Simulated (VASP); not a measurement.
A run of VASP 6.6.1:

File INCAR:

```
ALGO     = Normal         # electronic algorithm
EDIFF    = 1E-6           # SCF threshold, eV
ENCUT    = 520            # plane-wave cutoff, eV
GGA      = PE             # functional
GGA_COMPAT= F            
ISIF     = 2              # what is computed and relaxed
ISMEAR   = -1             # smearing method
IVDW     = 12             # dispersion correction
LASPH    = T              # aspherical terms in the spheres
LCHARG   = F              # write CHGCAR
LREAL    = Auto         
LWAVE    = F              # write WAVECAR
NBANDS   = 72             # bands
NELM     = 120            # most SCF steps
PREC     = Accurate       # precision mode
SIGMA    = 0.05           # smearing width, eV
```

Contents of KPOINTS:

```
k-points
0
Gamma
  1 1 1
```

Contents of POSCAR:

```
H3C2N
1.0
    8.0517480000      0.0000000000      0.0000000000
    0.0000000000      8.0517480000      0.0000000000
    0.0000000000      0.0000000000      8.0517480000
C N H
12 6 18
Direct
    0.7152608353      0.6272178414      0.5096284683
    0.7438881594      0.6761637349      0.6817650031
    0.7834820464      0.0749526687      0.5197132349
    0.6465304180     -0.0086565054      0.4436427966
    0.3359270558      0.5758004349      0.3106902998
    0.2175055653      0.6354644979      0.4242681217
    0.1043375923      0.9197009146      0.0951718807
    0.1992734994      1.0689728491      0.1239234015
    0.1093054576      0.4315336247      0.8546591374
    0.1172416226      0.2685131229      0.7856430678
    0.6354272389      0.3058342114      0.9691187553
    0.5753160680      0.3251467880      0.7978764363
    0.7740306825      0.7068775625      0.8228027007
    0.5331388911     -0.0618499238      0.3733723410
    0.1211538165      0.6951782396      0.5142113241
    0.2802372851      1.1871211071      0.1322694153
    0.1207688070      0.1382681127      0.7294565106
    0.5179496427      0.3410315375      0.6677307834
    0.6731084977      0.4951843997      0.5005372746
    0.6219270648      0.7104668452      0.4566958628
    0.8362780355      0.6485672428      0.4452573528
    0.7535258182      0.2102773211      0.5330892124
    0.8232622283      0.0314962664      0.6419724015
    0.8933836479      0.0616760485      0.4339182001
    0.4448847629      0.5290155628      0.3757693360
    0.2852175701      0.4623964883      0.2478964816
    0.3800789593      0.6770827900      0.2319744731
   -0.0305647916      0.9509239484      0.0581985427
    0.1507871334      0.8505482288     -0.0136988887
    0.1004999163      0.8445619510      0.2065017435
    0.2280746988      0.4566089252      0.9150187015
    0.0925885907      0.5160866932      0.7502718664
    0.0083956925      0.4424629285      0.9473098264
    0.7106283008      0.4190270237      1.0050240022
    0.5237123666      0.2996367994      1.0611236219
    0.7101811930      0.1968765043      0.9793277187
```

Potentials or basis: VASP PAW PBE potentials, release 64 (C, N, H).

The run is started by

```sh
$ cat potpaw_PBE.64/C/POTCAR potpaw_PBE.64/N/POTCAR potpaw_PBE.64/H/POTCAR > POTCAR
$ mpirun -np 1 vasp_gam > vasp.out
```

Hardware: 1 thread of Intel Xeon 8481C (shared host).

Task: Estimate the wall time of this run.

Result: Run time: 87 s on 1 thread of Intel Xeon 8481C (shared host), peak memory 0.47 GiB. Counts: scf iterations 18, k points 1.
